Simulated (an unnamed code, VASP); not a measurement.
## LaZn in VASP and in the unnamed code

The input INCAR:

```
PREC = Accurate
ENCUT = 400
EDIFF = 1E-8
ISMEAR = -1
SIGMA = 0.05
LREAL = False
LASPH = True
NELM = 200
ALGO = Normal
ISIF = 2
LWAVE = False
LCHARG = False
LEFG = True
NBANDS = 18
GGA_COMPAT = False
LMAXMIX = 6
```

KPOINTS

```
regular mesh
0
Gamma
  9 9 9
```

The input POSCAR:

```
LaZn
1.0
    3.7500000000      0.0000000000      0.0000000000
    0.0000000000      3.7500000000      0.0000000000
    0.0000000000      0.0000000000      3.6750000000
La Zn
1 1
Direct
    0.5000000000      0.5000000000      0.5000000000
    0.0000000000      0.0000000000      0.0000000000
```

Input for the unnamed code:

```yaml
crystal:
  lattice:
    - [3.75, 0.0, 0.0]
    - [0.0, 3.75, 0.0]
    - [0.0, 0.0, 3.675]
  atoms:
    - { symbol: La, position: [0.5, 0.5, 0.5] }
    - { symbol: Zn, position: [0.0, 0.0, 0.0] }
kpoints:
  mp_grid: { grid: [9, 9, 9] }
scf:
  occupations: { method: fermi_dirac, width: 0.05 }
hamiltonian:
  xc: lda
  pseudopotentials: { kind: paw }
output:
  forces: true
  stress: true
  eigenvalues: true
  efg: { contact_densities: true }
```

Change from the starting cell: zz strain of -2 %.

Alike in both runs: task electric field gradients; functional LDA; k mesh 9 × 9 × 9; occupations fermi-dirac, width 0.05 eV; no spin polarisation.

|  | VASP | unnamed code |
| --- | --- | --- |
| version | VASP 6.6.1 | unnamed code |
| potentials or method | VASP PAW LDA potentials, release 64 (La, Zn) | PAW with the unnamed code's default frozen-core files, scalar-relativistic |
| plane-wave cutoff (eV) | 400 | 420 |
| valence electrons in the cell | 23 | 23 |

|  | VASP | unnamed code | unnamed code less VASP |
| --- | --- | --- | --- |
| pressure (GPa) | -3.3 | -3.2 | +0.13 |
| traceless stress, the component that is largest in VASP (GPa) | 0.37 | 0.36 | -0.006 |
| size of Vzz on the site where it differs most (V/Å²) | 12.8 | 12.0 | -0.82 |

LDA's correlation is that of Perdew and Zunger in VASP and of Perdew and Wang (1992) in the unnamed code.

Spin-orbit coupling is off throughout.

Time and hardware:

- unnamed code: 6.1 s of wall time on 1 thread of an Arm Neoverse V1, started by `dft run input.yaml --threads 1 --pin off --max-ram 3072MiB --backend cpu --events-out ev --progress --plain --runs-dir out`.

Each time is that of a single run on a shared host, so it is rough. A run may also have computed things that aren't shown. The unnamed code was a development build. These times show the scale of the cost.
